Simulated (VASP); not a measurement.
# CdO2 (Pnnm) in VASP: settings compared, part 3 of 3

VASP 6.6.1.

### 4 Single point, r2SCAN+rVV10

This run uses another cell than the first one, of 12.87 Å³/atom.

Input file POSCAR:

```
CdO2
1.0
    4.7873119237      0.0000000000      0.0000000000
    0.0000000000      4.8106978561      0.0000000000
    0.0000000000      0.0000000000      3.3518628796
Cd O
2 4
Direct
    0.5000000000      0.5000000000      0.5000000000
    0.0000000000      0.0000000000      0.0000000000
    0.8145077407      0.1846268771      0.5000000000
    0.1854922593      0.8153731229      0.5000000000
    0.3145077407      0.3153731229      0.0000000000
    0.6854922593      0.6846268771      0.0000000000
```

Input file INCAR.step1:

```
ALGO = Normal
EDIFF = 1E-4
ENCUT = 520
GGA = PE
ISMEAR = -1
LASPH = True
LCHARG = False
LREAL = False
LWAVE = True
NBANDS = 33
NELM = 80
PREC = Accurate
SIGMA = 0.03
```

Input file INCAR.step2:

```
ALGO = Normal
BPARAM = 11.95
CPARAM = 0.0093
EDIFF = 1E-6
ENCUT = 520
ISIF = 2
ISMEAR = -1
ISTART = 1
IVDW_NL = 2
LASPH = True
LCHARG = True
LELF = True
LMIXTAU = True
LREAL = False
LUSE_VDW = True
LVHAR = True
LWAVE = False
METAGGA = R2SCAN
NBANDS = 33
NELM = 80
PREC = Accurate
SIGMA = 0.03
```

Input file KPOINTS:

```
k-points
0
Gamma
  6 6 8
```

Potentials or basis: VASP PAW PBE potentials, release 64 (Cd, O).

The run is started by

```console
$ cat potpaw_PBE.64/Cd/POTCAR potpaw_PBE.64/O/POTCAR > POTCAR
$ cp INCAR.step1 INCAR
$ mpirun -np 1 vasp_std > vasp.out
$ cp INCAR.step2 INCAR
$ mpirun -np 1 vasp_std > vasp.out
```

OUTCAR:

```text
BPARAM = 11.95
   EDIFF = 1E-6
   ENCUT = 520
   ISIF = 2
   ISMEAR = -1
   ISTART = 1
   IVDW_NL = 2
   LASPH = True
   LREAL = False
   METAGGA = R2SCAN
   NELM = 80
   PREC = Accurate

 ion  position               nearest neighbor table
   1  0.500  0.500  0.500-   5 2.09   6 2.09   5 2.09   6 2.09   3 2.14   4 2.14   2 3.78   2 3.78
                             2 3.78   2 3.78   2 3.78   2 3.78   2 3.78   2 3.78
   2  0.000  0.000  0.000-   3 2.09   4 2.09   3 2.09   4 2.09   5 2.14   6 2.14   1 3.78   1 3.78
                             1 3.78   1 3.78   1 3.78   1 3.78   1 3.78   1 3.78
   3  0.815  0.185  0.500-   2 2.09   2 2.09   1 2.14
   4  0.185  0.815  0.500-   2 2.09   2 2.09   1 2.14
   5  0.315  0.315  0.000-   1 2.09   1 2.09   2 2.14
   6  0.685  0.685  0.000-   1 2.09   1 2.09   2 2.14

  LATTYP: Found a simple orthorhombic cell.
 ALAT       =     3.3518628796
 B/A-ratio  =     1.4282541069
 C/A-ratio  =     1.4352311025

  Lattice vectors:

 A1 = (   0.0000000000,   0.0000000000,   3.3518628796)
 A2 = (   4.7873119237,   0.0000000000,   0.0000000000)
 A3 = (   0.0000000000,   4.8106978561,   0.0000000000)

Analysis of symmetry for initial positions (statically):
=====================================================================
 Subroutine PRICEL returns:
 Original cell was already a primitive cell.

 Routine SETGRP: Setting up the symmetry group for a
 simple orthorhombic supercell.

 Subroutine GETGRP returns: Found  8 space group operations
 (whereof  4 operations were pure point group operations)
 out of a pool of  8 trial point group operations.

The static configuration has the point symmetry C_2h.
 The point group associated with its full space group is D_2h.

Analysis of symmetry for dynamics (positions and initial velocities):
=====================================================================
 Subroutine PRICEL returns:
 Original cell was already a primitive cell.

 Routine SETGRP: Setting up the symmetry group for a
 simple orthorhombic supercell.

 Subroutine GETGRP returns: Found  8 space group operations
 (whereof  4 operations were pure point group operations)
 out of a pool of  8 trial point group operations.

The dynamic configuration has the point symmetry C_2h.
 The point group associated with its full space group is D_2h.

 Subroutine INISYM returns: Found  8 space group operations
 (whereof  4 operations are pure point group operations),
 and found     1 'primitive' translations

----------------------------------------------------------------------------------------

                                     Primitive cell

  volume of cell :      77.1944

  direct lattice vectors                    reciprocal lattice vectors
     4.787311924  0.000000000  0.000000000     0.208885491  0.000000000  0.000000000
     0.000000000  4.810697856  0.000000000     0.000000000  0.207870049  0.000000000
     0.000000000  0.000000000  3.351862880     0.000000000  0.000000000  0.298341560

  length of vectors
     4.787311924  4.810697856  3.351862880     0.208885491  0.207870049  0.298341560

  position of ions in fractional coordinates (direct lattice)
[... 34 lines left out ...]
  Shift w.r.t. Gamma in fractional coordinates (k-lattice)
     0.000000000  0.000000000  0.000000000

 Subroutine IBZKPT returns following result:
 ===========================================

 Found     80 irreducible k-points:

 Following reciprocal coordinates:
            Coordinates               Weight
  0.000000  0.000000  0.000000      1.000000
  0.166667  0.000000  0.000000      2.000000
  0.333333  0.000000  0.000000      2.000000
  0.500000  0.000000  0.000000      1.000000
  0.000000  0.166667  0.000000      2.000000
  0.166667  0.166667  0.000000      4.000000
[... 16 lines left out ...]
  0.333333  0.166667  0.125000      8.000000
  0.500000  0.166667  0.125000      4.000000
 [... further k-points ...]
   k-points           NKPTS =     80   k-points in BZ     NKDIM =     80   number of bands    NBANDS=     33
   number of dos      NEDOS =    301   number of ions     NIONS =      6
   total plane-waves  NPLWV =  36288
   dimension x,y,z NGX =    36 NGY =   36 NGZ =   28
   dimension x,y,z NGXF=    72 NGYF=   72 NGZF=   56
   ions per type =               2   4
   NGX,Y,Z   is equivalent  to a cutoff of  12.50, 12.44, 13.89 a.u.
   NGXF,Y,Z  is equivalent  to a cutoff of  25.00, 24.88, 27.77 a.u.
 SYSTEM =  unknown system
   PREC   = accura    normal or accurate (medium, high low for compatibility)
   ISTART =      1    job   : 0-new  1-cont  2-samecut
   ICHARG =      0    charge: 1-file 2-atom 10-const
   ISPIN  =      1    spin polarized calculation?
   LNONCOLLINEAR =      F non collinear calculations
   LSORBIT =      F    spin-orbit coupling
   LASPH  =      T    aspherical Exc in radial PAW
   ENCUT  =  520.0 eV  38.22 Ry    6.18 a.u.   8.90  8.94  6.23*2*pi/ulx,y,z
   NELM   =     80;   NELMIN=  2; NELMDL=  0     # of ELM steps
   EDIFF  = 0.1E-05   stopping-criterion for ELM
   LREAL  =      F    real-space projection
   EDIFFG = 0.1E-04   stopping-criterion for IOM
   NSW    =      0    number of steps for IOM
   IBRION =     -1    ionic relax: 0-MD 1-quasi-New 2-CG
   NFREE  =      0    steps in history (QN), initial steepest desc. (CG)
   ISIF   =      2    stress and relaxation
   ISYM   =      2    0-nonsym 1-usesym 2-fastsym
   POTIM  = 0.5000    time-step for ionic-motion
   TEBEG  =    0.0;   TEEND  =   0.0 temperature during run
   PSTRESS=    0.0 pullay stress
   NELECT =      48.0000    total number of electrons
   NUPDOWN=      -1.0000    fix difference up-down
   EMIN   =  10.00;   EMAX   =-10.00  energy-range for DOS
   EFERMI =   0.00;   METHOD = LEGACY
   ISMEAR =    -1;   SIGMA  =   0.03  broadening in eV -4-tet -1-fermi 0-gaus
   EFERMI_NEDOS =   21; number of points for ismear=-14 and -15
   IALGO  =     38    algorithm
   IMIX   =      4    mixing-type and parameters
     AMIX     =   0.40;   BMIX     =  1.00
     AMIX_MAG =   1.60;   BMIX_MAG =  1.00
  volume/ion in A,a.u.               =      12.87        86.82
  Fermi-wavevector in a.u.,A,eV,Ry     =   1.397311  2.640536 26.565095  1.952479
  Thomas-Fermi vector in A             =   2.520580
   LORBIT       =      0    0 simple, 1 ext, 2 COOP (PROOUT), +10 PAW based schemes
   METAGGA = R2SCAN    functional components
   LHFCALC =     F    Hartree Fock is set to
   AEXX    =    0.0000 exact exchange contribution
   IVDW_NL    =     2    kernel type
   BPARAM     =11.9500
   IVDW    =     0    specifies the selected vdW correction
   LEPSILON=     F    determine dielectric tensor
   LRPA    =     F    only Hartree local field effects (RPA)
 non-spin polarized calculation
  energy-cutoff  :      520.00
  volume of cell :       77.19
 maximum number of plane-waves:      2108
 NGX is ok and might be reduce to    36

 number of electron      48.0000011 magnetization

 Free energy of the ion-electron system (eV)
  ---------------------------------------------------
  ext. energy  EPLUGINS =         0.00000000
  ---------------------------------------------------
  free energy    TOTEN  =       -62.73995672 eV

  energy without entropy =      -62.72947885  energy(sigma->0) =      -62.73471778

 E-fermi :  -0.1320     XC(G=0): -11.4497

 val. band max:       -0.1378868918   @ k =   0.1667   0.1667   0.1250
 cond. band min:      -0.1316898804   @ k =   0.1667   0.0000   0.2500
 fundamental gap:      0.0061970114
 Fermi energy:        -0.1319913836

 k-point     1 :       0.0000    0.0000    0.0000
  band No.  band energies     occupation
      1     -18.9916      2.00000
      2     -18.1444      2.00000
      3     -17.5351      2.00000
      4     -17.5245      2.00000
      5      -8.8464      2.00000
      6      -8.3661      2.00000
[... 853 lines left out ...]
     32      13.6727      0.00000
     33      14.9595      0.00000

 [... further k-points ...]
[... 5 lines left out ...]
  --------------------------------------------------------------------------------------
  -------------------------------------------------------------------------------------
  Total        1.1777540      1.1694571      2.0939727     -0.0000000      0.0000000      0.0000000
  in kB       24.4443858     24.2721824     43.4605826     -0.0000000      0.0000000      0.0000000
  external PRESSURE =      30.7257170 kB  Pullay stress =       0.0000000 kB

 VOLUME and BASIS-vectors are now :
 -----------------------------------------------------------------------------
  energy-cutoff  :      520.00
  volume of cell :       77.19
      direct lattice vectors                 reciprocal lattice vectors
     4.787311924  0.000000000  0.000000000     0.208885491  0.000000000  0.000000000
     0.000000000  4.810697856  0.000000000     0.000000000  0.207870049  0.000000000
     0.000000000  0.000000000  3.351862880     0.000000000  0.000000000  0.298341560

 POSITION                                       TOTAL-FORCE (eV/Angst)
 -----------------------------------------------------------------------------------
      2.39366      2.40535      1.67593         0.000000      0.000000      0.000000
      0.00000      0.00000      0.00000         0.000000      0.000000      0.000000
      3.89930      0.88818      1.67593        -0.065301      0.065405     -0.000000
      0.88801      3.92251      1.67593         0.065301     -0.065405      0.000000
      1.50565      1.51716      0.00000        -0.065301     -0.065405     -0.000000
      3.28167      3.29353      0.00000         0.065301      0.065405      0.000000
 -----------------------------------------------------------------------------------
    total drift:                               -0.000000      0.000000     -0.000000

  FREE ENERGIE OF THE ION-ELECTRON SYSTEM (eV)
  ---------------------------------------------------
  free  energy   TOTEN  =       -62.7399567212 eV

  energy  without entropy=      -62.7294788462  energy(sigma->0) =      -62.73471778
```

It took 4.5 min on 1 thread of Intel Xeon 6975P-C (Granite Rapids), shared host; peak memory 0.45 GiB.

What came out:

```yaml
Free_energy: -62.7400 eV
Pressure: 3.1 GPa
Largest_force: 0.092 eV/Å
Band_gap_on_the_k_mesh: zero (bands 24 and 25 overlap by 1.13 eV)
```

Forces in eV/Å, atoms in the order of the input:
```
Cd   0.000  0.000  0.000
Cd   0.000  0.000  0.000
O   -0.065  0.065  0.000
O    0.065 -0.065  0.000
O   -0.065 -0.065  0.000
O    0.065  0.065  0.000
```

Levels at points of the mesh, in eV from the Fermi level:
| k point | band 22 | band 23 | band 24 | band 25 | band 26 | band 27 |
| --- | --- | --- | --- | --- | --- | --- |
| (0.00, 0.00, 0.00) | -0.42 | -0.01 | 0.51 | 0.62 | 0.62 | 4.93 |
| (0.50, 0.00, 0.00) | -0.67 | 0.16 | 0.16 | 0.52 | 0.52 | 7.55 |
| (0.00, 0.50, 0.00) | -0.68 | 0.16 | 0.16 | 0.52 | 0.52 | 7.54 |
| (0.50, 0.50, 0.00) | -1.04 | -0.33 | -0.33 | 0.58 | 0.58 | 8.44 |
| (0.00, 0.00, 0.50) | -1.05 | -0.65 | -0.65 | -0.60 | -0.60 | 9.73 |
| (0.50, 0.00, 0.50) | -0.78 | -0.67 | -0.67 | 0.96 | 0.96 | 10.44 |
| (0.00, 0.50, 0.50) | -0.80 | -0.66 | -0.66 | 0.96 | 0.96 | 10.43 |
| (0.50, 0.50, 0.50) | -0.58 | -0.51 | -0.51 | -0.46 | -0.46 | 9.77 |

Caveat: the cell stands under pressure; the PAW data sets were made with another functional, which shifts forces and pressure a little.

### 5 The runs side by side

| task | level | cell | k mesh | cutoff (eV) | gap on the mesh (eV) | pressure (GPa) | largest force (eV/Å) |
| --- | --- | --- | --- | --- | --- | --- | --- |
| single point | PBEsol | a = 4.806, b = 4.846, c = 3.338 Å, 6 atoms, atomic positions A | 4 × 4 × 6 | 520 | none | 2.7 | 0.10 |
| relaxation of cell and atoms | PBEsol | relaxed from a = 4.881, b = 4.976, c = 3.250 Å, 6 atoms, atomic positions B | 4 × 4 × 6 | 600 | none | 0.0 | 0.01 |
| single point | r2SCAN+rVV10 | a = 4.787, b = 4.811, c = 3.352 Å, 6 atoms, atomic positions C | 6 × 6 × 8 | 520 | none | 3.1 | 0.09 |

Alike in all rows: potentials or basis VASP PAW PBE potentials, release 64 (Cd, O); no spin polarisation; smearing fermi-dirac 0.03 eV.

Caveats: the PAW data sets were made with another functional, which shifts forces and pressure a little; the cell stands under pressure (at least some runs).

Absolute energies hang on the potentials; compare differences alone.

The gap in the log of VASP goes by the Fermi energy; the results here count the filled bands.